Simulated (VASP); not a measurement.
# TiCo4 (P1) in VASP: single point with PBE

Aim: the single point of TiCo4 with PBE.

Program: VASP 6.6.1. These are calculated values, not measurements. Logs are shortened: lines on timing, memory, paths and dates and some standing lists are left out, and cuts for length are marked.

## 1. The cell of the first run

The typed cell holds 15 atoms: a = 7.351 Å, b = 7.351 Å, c = 3.676 Å, α = 90.00°, β = 90.00°, γ = 90.00°.

## 2. Single point, PBE, collinear spin, ferromagnetic start

The input, INCAR:

```
SYSTEM = TiCo4
  PREC = Accurate
  ENCUT = 600
  EDIFF = 1E-6
  ISMEAR = -1
  SIGMA = 0.1
  LREAL = .False.
  LASPH = .True.
  NELM = 200
  ALGO = Normal
  ISIF = 2
  LWAVE = .False.
  LCHARG = .False.
  ISPIN = 2
  MAGMOM = 2 2 2 3 3 3 3 3 3 3 3 3 3 3 3
  LORBIT = 11
  LMAXMIX = 4
  GGA = PE
  NBANDS = 89
  GGA_COMPAT = .False.
```

The input, KPOINTS:

```
Automatic mesh
0
Gamma
  1 1 1
  0 0 0
```

The input, POSCAR:

```
TiCo4
1.0
    7.3514450000      0.0000000000      0.0000000000
    0.0000000000      7.3514450000      0.0000000000
    0.0000000000      0.0000000000      3.6757220000
Ti Co
3 12
Direct
    0.0046450000      0.2558423000      0.5111498000
    0.0032988000      0.4987082000      0.9921157000
    0.4940966000      0.2560410000      0.4876871000
    0.2495642000      0.9990085000      0.4960599000
    0.2505089000      0.2442417000      0.0085547000
    0.9958865000      0.7539613000      0.5010246000
    0.2473857000      0.5038278000      0.4960152000
    0.2567087000      0.7479835000      0.9880945000
    0.4997186000      0.9949317000      0.0010338000
    0.7535817000      0.0067246000      0.5085113000
    0.7510668000      0.2435862000      0.0129177000
    0.5013926000      0.5045148000      0.0132195000
    0.5023477000      0.7457925000      0.5024618000
    0.7484835000      0.4933003000      0.4922821000
    0.7556694000      0.7530237000      0.9996194000
```

Potentials or basis: VASP PAW PBE potentials, release 64 (Ti_sv, Co).

Started as:

```sh
cat potpaw_PBE.64/Ti_sv/POTCAR potpaw_PBE.64/Co/POTCAR > POTCAR
mpirun -np 1 vasp_gam > vasp.out
```

OUTCAR:

```text
SYSTEM = TiCo4
   PREC = Accurate
   ENCUT = 600
   EDIFF = 1E-6
   ISMEAR = -1
   LREAL = .False.
   LASPH = .True.
   NELM = 200
   ISIF = 2
   ISPIN = 2
   LORBIT = 11
   GGA = PE

 ion  position               nearest neighbor table
   1  0.005  0.256  0.511-   2 2.51   7 2.55  14 2.57   5 2.57   5 2.59  10 2.60   4 2.61   2 2.61
                            11 2.61  11 2.62
   2  0.003  0.499  0.992-   1 2.51   7 2.56   7 2.58   6 2.60   5 2.61  15 2.61   1 2.61   8 2.61
                            14 2.62  14 2.63  11 2.64   6 2.65
   3  0.494  0.256  0.488-   5 2.51  12 2.53  14 2.56   7 2.57  11 2.57   4 2.61   5 2.62   9 2.62
                            10 2.65  12 2.66   9 2.69  11 2.70
   4  0.250  0.999  0.496-   5 2.54   8 2.58   9 2.59   6 2.59   5 2.61   3 2.61   1 2.61   9 2.61
                             8 2.63  13 2.63
   5  0.251  0.244  0.009-   3 2.51   4 2.54   1 2.57   1 2.59   9 2.59   4 2.61   2 2.61   7 2.62
                             3 2.62  12 2.66   7 2.68
   6  0.996  0.754  0.501-  15 2.55  15 2.55  10 2.57   4 2.59   2 2.60   7 2.61   8 2.62  14 2.64
                             2 2.65   8 2.69
   7  0.247  0.504  0.496-   8 2.55   1 2.55   2 2.56   3 2.57  12 2.58   2 2.58  13 2.58   8 2.59
                             6 2.61   5 2.62  12 2.66   5 2.68
   8  0.257  0.748  0.988-  13 2.54  12 2.54   9 2.55   7 2.55   4 2.58   7 2.59   2 2.61  13 2.61
                             6 2.62   4 2.63   6 2.69
   9  0.500  0.995  0.001-   8 2.55   4 2.59  15 2.59  13 2.59   5 2.59  13 2.60  11 2.60  10 2.60
                             4 2.61   3 2.62  10 2.64   3 2.69
  10  0.754  0.007  0.509-  11 2.52  11 2.54   6 2.57  15 2.60   1 2.60   9 2.60   9 2.64  15 2.64
                             3 2.65  13 2.66
  11  0.751  0.244  0.013-  10 2.52  10 2.54  14 2.54   3 2.57   9 2.60   1 2.61   1 2.62   2 2.64
                            14 2.65  12 2.65   3 2.70
  12  0.501  0.505  0.013-  13 2.53   3 2.53  14 2.53   8 2.54   7 2.58  13 2.58  15 2.61  14 2.64
                            11 2.65   5 2.66   3 2.66   7 2.66
  13  0.502  0.746  0.502-  12 2.53   8 2.54  12 2.58   7 2.58   9 2.59  14 2.59   9 2.60  15 2.61
                             8 2.61  15 2.62   4 2.63  10 2.66
  14  0.748  0.493  0.492-  12 2.53  11 2.54   3 2.56   1 2.57  13 2.59   2 2.62   2 2.63  15 2.63
                            12 2.64   6 2.64  11 2.65  15 2.67
  15  0.756  0.753  1.000-   6 2.55   6 2.55   9 2.59  10 2.60   2 2.61  13 2.61  12 2.61  13 2.62
                            14 2.63  10 2.64  14 2.67

  LATTYP: Found a simple tetragonal cell.
 ALAT       =     7.3514450000
 C/A-ratio  =     0.4999999320

  Lattice vectors:

 A1 = (   7.3514450000,   0.0000000000,   0.0000000000)
 A2 = (   0.0000000000,   7.3514450000,   0.0000000000)
 A3 = (   0.0000000000,   0.0000000000,   3.6757220000)

Analysis of symmetry for initial positions (statically):
=====================================================================
 Subroutine PRICEL returns:
 Original cell was already a primitive cell.

 Routine SETGRP: Setting up the symmetry group for a
 simple tetragonal supercell.

 Subroutine GETGRP returns: Found  1 space group operations
 (whereof  1 operations were pure point group operations)
 out of a pool of 16 trial point group operations.

The static configuration has the point symmetry C_1 .

Analysis of symmetry for dynamics (positions and initial velocities):
=====================================================================
 Subroutine PRICEL returns:
 Original cell was already a primitive cell.

 Routine SETGRP: Setting up the symmetry group for a
 simple tetragonal supercell.

 Subroutine GETGRP returns: Found  1 space group operations
 (whereof  1 operations were pure point group operations)
 out of a pool of 16 trial point group operations.

The dynamic configuration has the point symmetry C_1 .

Analysis of structural, dynamic, and magnetic symmetry:
=====================================================================
 Subroutine PRICEL returns:
 Original cell was already a primitive cell.

 Routine SETGRP: Setting up the symmetry group for a
 simple tetragonal supercell.

 Subroutine GETGRP returns: Found  1 space group operations
 (whereof  1 operations were pure point group operations)
 out of a pool of 16 trial point group operations.

The overall configuration has the point symmetry C_1 .

 Subroutine INISYM returns: Found  1 space group operations
 (whereof  1 operations are pure point group operations),
 and found     1 'primitive' translations

[... 110 lines left out ...]
   EFERMI =   0.00;   METHOD = LEGACY
   ISMEAR =    -1;   SIGMA  =   0.10  broadening in eV -4-tet -1-fermi 0-gaus
   EFERMI_NEDOS =   21; number of points for ismear=-14 and -15
   IALGO  =     38    algorithm
   IMIX   =      4    mixing-type and parameters
     AMIX     =   0.40;   BMIX     =  1.00
     AMIX_MAG =   1.60;   BMIX_MAG =  1.00
  volume/ion in A,a.u.               =      13.24        89.37
  Fermi-wavevector in a.u.,A,eV,Ry     =   1.470617  2.779063 29.425522  2.162715
  Thomas-Fermi vector in A             =   2.585852
   LORBIT       =     11    0 simple, 1 ext, 2 COOP (PROOUT), +10 PAW based schemes
   GGA     = PE    functional components
   LHFCALC =     F    Hartree Fock is set to
   AEXX    =    0.0000 exact exchange contribution
   IVDW    =     0    specifies the selected vdW correction
   LEPSILON=     F    determine dielectric tensor
   LRPA    =     F    only Hartree local field effects (RPA)
 spin polarized calculation
  energy-cutoff  :      600.00
  volume of cell :      198.65
 maximum number of plane-waves:      3304
 NGX is ok and might be reduce to    60

 number of electron     144.0000000 magnetization      16.1605565

 Free energy of the ion-electron system (eV)
  ---------------------------------------------------
  ext. energy  EPLUGINS =         0.00000000
  ---------------------------------------------------
  free energy    TOTEN  =      -114.73719282 eV

  energy without entropy =     -114.10320307  energy(sigma->0) =     -114.42019795

 E-fermi :   8.7403     XC(G=0): -12.3112

 val. band max:        8.6669099533   @ k =   0.0000   0.0000   0.0000
 cond. band min:       8.7418117335   @ k =   0.0000   0.0000   0.0000
 fundamental gap:      0.0749017802
 Fermi energy:         8.7403073232

 spin component 1

 k-point     1 :       0.0000    0.0000    0.0000
  band No.  band energies     occupation
      1     -48.1355      1.00000
      2     -48.0513      1.00000
      3     -47.8502      1.00000
      4     -24.4781      1.00000
      5     -24.4563      1.00000
      6     -24.4378      1.00000
[... 76 lines left out ...]
     83       9.4398      0.00092
     84       9.7746      0.00003
 Fermi energy:         8.7403073232

 spin component 2

 k-point     1 :       0.0000    0.0000    0.0000
  band No.  band energies     occupation
      1     -48.4687      1.00000
      2     -48.4467      1.00000
      3     -48.2096      1.00000
      4     -24.9005      1.00000
      5     -24.7864      1.00000
      6     -24.7736      1.00000
[... 76 lines left out ...]
     83       9.9006      0.00001
     84      10.1401      0.00000
 [bands above 84 left out]

------------------------ aborting loop because EDIFF is reached ----------------------------------------

  FORCE on cell =-STRESS in cart. coord.  units (eV):
  Direction    XX          YY          ZZ          XY          YZ          ZX
  --------------------------------------------------------------------------------------
  -------------------------------------------------------------------------------------
  Total       -8.7167907     -3.2176504    -44.7655931     -0.1959918      0.6145612     -0.0407844
  in kB      -70.3038518    -25.9514336   -361.0495786     -1.5807395      4.9566427     -0.3289397
  external PRESSURE =    -152.4349546 kB  Pullay stress =       0.0000000 kB

 VOLUME and BASIS-vectors are now :
 -----------------------------------------------------------------------------
  energy-cutoff  :      600.00
  volume of cell :      198.65
      direct lattice vectors                 reciprocal lattice vectors
     7.351445000  0.000000000  0.000000000     0.136027679  0.000000000  0.000000000
     0.000000000  7.351445000  0.000000000     0.000000000  0.136027679  0.000000000
     0.000000000  0.000000000  3.675722000     0.000000000  0.000000000  0.272055395

 POSITION                                       TOTAL-FORCE (eV/Angst)
 -----------------------------------------------------------------------------------
      0.03415      1.88081      1.87884        -0.100965     -1.930247     -0.456288
      0.02425      3.66623      3.64674        -0.237507      1.662395      0.519938
      3.63232      1.88227      1.79260         0.140023     -0.242019      0.395222
      1.83466      7.34416      1.82338        -0.072506     -0.805735      0.022074
      1.84160      1.79553      0.03144         0.117019     -0.147445     -0.110948
      7.32120      5.54271      1.84163         0.029897      0.213739     -0.075475
      1.81864      3.70386      1.82321        -0.425738      0.768507     -0.019419
      1.88718      5.49876      3.63196         0.406764      0.279536      0.135712
      3.67365      7.31419      0.00380         0.014618      0.098434      0.017621
      5.53991      0.04944      1.86915         0.034885     -0.656872     -0.049514
      5.52143      1.79071      0.04748        -0.040335     -0.204359     -0.184055
      3.68596      3.70891      0.04859        -0.022040     -0.245013     -0.234470
      3.69298      5.48265      1.84691         0.063845      0.196159     -0.118761
      5.50244      3.62647      1.80949         0.611932      0.835275      0.116392
      5.55526      5.53581      3.67432        -0.519892      0.177645      0.041973
 -----------------------------------------------------------------------------------
    total drift:                                0.000209      0.000257      0.000290

  FREE ENERGIE OF THE ION-ELECTRON SYSTEM (eV)
  ---------------------------------------------------
  free  energy   TOTEN  =      -114.7371928242 eV

  energy  without entropy=     -114.1032030685  energy(sigma->0) =     -114.42019795

 total charge

# of ion       s       p       d       tot
------------------------------------------
    1        2.277   6.117   1.949  10.343
    2        2.272   6.132   2.002  10.406
    3        2.261   6.124   1.930  10.315
    4        0.494   0.311   7.267   8.072
    5        0.519   0.362   7.346   8.228
    6        0.472   0.312   7.250   8.035
    7        0.505   0.379   7.388   8.272
    8        0.485   0.327   7.255   8.068
    9        0.468   0.363   7.287   8.118
   10        0.495   0.310   7.267   8.072
   11        0.513   0.360   7.328   8.202
   12        0.463   0.364   7.308   8.135
   13        0.455   0.348   7.252   8.055
   14        0.502   0.365   7.378   8.245
   15        0.479   0.316   7.250   8.044
--------------------------------------------------
tot         12.660  22.491  93.458 128.609

 magnetization (x)

# of ion       s       p       d       tot
------------------------------------------
    1       -0.013  -0.020  -0.418  -0.451
    2       -0.016  -0.021  -0.369  -0.406
    3       -0.011  -0.017  -0.346  -0.374
    4        0.006  -0.021   1.702   1.687
    5        0.015  -0.019   1.080   1.076
    6        0.001  -0.021   1.664   1.644
    7        0.003  -0.026   0.940   0.917
    8        0.013  -0.021   1.855   1.847
    9       -0.005  -0.027   1.571   1.539
   10        0.007  -0.022   1.706   1.691
   11        0.015  -0.019   1.198   1.194
   12       -0.005  -0.025   1.579   1.549
   13        0.004  -0.025   1.891   1.871
   14        0.004  -0.025   1.057   1.036
   15        0.014  -0.021   1.867   1.859
--------------------------------------------------
tot          0.032  -0.330  16.978  16.680
```

It took 4.5 min on 1 thread of Intel Xeon (Emerald Rapids), shared host; peak memory 0.4 GiB.

What came out:

| Property | Result |
| --- | --- |
| Free energy | -114.7372 eV |
| Pressure | -15.2 GPa |
| Largest force | 1.986 eV/Å |
| Net moment | 16.16 μB per cell |
| Site moments | Ti -0.45, -0.41, -0.37; Co +1.69, +1.08, +1.64, +0.92, +1.85, +1.54, +1.19, +1.55, +1.87, +1.04, +1.86 (each value once) μB |
| Valence electrons inside the program's atomic spheres | Ti 10.34, 10.41, 10.31; Co 8.07, 8.23, 8.04, 8.27, 8.12, 8.20, 8.13, 8.05, 8.24 (each value once) |

Forces in eV/Å, atoms in the order of the input:
```
Ti  -0.101 -1.930 -0.456
Ti  -0.238  1.662  0.520
Ti   0.140 -0.242  0.395
Co  -0.073 -0.806  0.022
Co   0.117 -0.147 -0.111
Co   0.030  0.214 -0.075
Co  -0.426  0.769 -0.019
Co   0.407  0.280  0.136
Co   0.015  0.098  0.018
Co   0.035 -0.657 -0.050
Co  -0.040 -0.204 -0.184
Co  -0.022 -0.245 -0.234
Co   0.064  0.196 -0.119
Co   0.612  0.835  0.116
Co  -0.520  0.178  0.042
```

Stress tensor (GPa, compression positive):
```
 -7.03  -0.16  -0.03
 -0.16  -2.60   0.50
 -0.03   0.50 -36.10
```

Caveat: the k points lie up to 1.71 Å⁻¹ apart, too coarse for converged energies, forces and pressures; forces of over 1 eV/Å act on the atoms, so gaps and moduli don't describe the material at rest.
